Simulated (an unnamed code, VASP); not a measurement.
## Ge3Os in VASP and in the unnamed code

INCAR

```
SYSTEM = Ge3Os
PREC = Accurate
ENCUT = 600
EDIFF = 1E-6
ISMEAR = 0
SIGMA = 0.1
LREAL = .FALSE.
LASPH = .TRUE.
NELM = 60
ALGO = Normal
ISIF = 3
LWAVE = .FALSE.
LCHARG = .FALSE.
GGA = PE
IBRION = 2
NSW = 90
EDIFFG = -0.04
```

The input KPOINTS:

```
Automatic mesh
0
G
  4 4 4
  0 0 0
```

Contents of POSCAR:

```
Ge3Os
1.0
   -2.7804787600      2.7804787600      2.7804787600
    2.7804787600     -2.7804787600      2.7804787600
    2.7804787600      2.7804787600     -2.7804787600
Ge Os
3 1
Direct
    0.0000000000      0.5000000000      0.5000000000
    0.5000000000      0.0000000000      0.5000000000
    0.5000000000      0.5000000000      0.0000000000
    0.0000000000      0.0000000000      0.0000000000
```

Input for the unnamed code:

```yaml
crystal:
  lattice:
    - [-2.78047876, 2.78047876, 2.78047876]
    - [2.78047876, -2.78047876, 2.78047876]
    - [2.78047876, 2.78047876, -2.78047876]
  atoms:
    - { symbol: Ge, position: [0.0, 0.5, 0.5] }
    - { symbol: Ge, position: [0.5, 0.0, 0.5] }
    - { symbol: Ge, position: [0.5, 0.5, 0.0] }
    - { symbol: Os, position: [0.0, 0.0, 0.0] }
basis:
  ecutwfc: 420
kpoints:
  mp_grid: { grid: [4, 4, 4] }
hamiltonian:
  xc: pbe
scf:
  occupations: { method: gaussian, width: 0.1 }
  lower_state_search: "off"
output:
  forces: true
  stress: true
  eigenvalues: true
relax:
  adjacent_minimum: "off"
  f_tol: 0.04
  max_steps: 70
  cell: { stress_tol: 0.4 }
```

Alike in both runs: task relaxation of cell and atoms; functional PBE; k mesh 4 × 4 × 4; occupations gaussian, width 0.1 eV; no spin polarisation.

|  | VASP | unnamed code |
| --- | --- | --- |
| version | VASP 6.6.1 | unnamed code |
| potentials or method | VASP PAW PBE potentials, release 64 (Ge_d, Os), cutoff 600 eV | scalar-relativistic, plane waves, PAW |
| valence electrons in the cell | 50 | 58 |

|  | VASP | unnamed code | unnamed code less VASP |
| --- | --- | --- | --- |
| gap on the k mesh at the Fermi level, each at its own relaxed structure (eV) | none | none | - |
| relaxed volume (Å³/atom) | 17.75 | 17.70 | -0.055 |
| relaxed length of the cell vector where the two differ most in proportion (Å) | 4.518 | 4.514 | -0.0046 |

A gap of «none» marks a metal or a gap that the smearing closes. VASP's potentials hold 50 valence electrons a cell and the unnamed code's 58, so a difference there can come from the potentials and not from the codes.

The k mesh is coarse, so the values compare programs but aren't converged. Spin-orbit coupling is off throughout. Noted on VASP's run: the volume moved by over 15 %.

Cost of the runs:

- unnamed code: 8.4 s of wall time on 1 thread of an Arm Neoverse V1, started by `dft run input.yaml --threads 1 --pin off --max-ram 2048MiB --backend cpu --events-out ev --progress --plain --runs-dir out`.

Each run was timed once on a host shared with other jobs, which can slow it. The unnamed code's time covers its whole relaxation, of 5 steps. The unnamed code was a development build. These times show the scale of the cost.
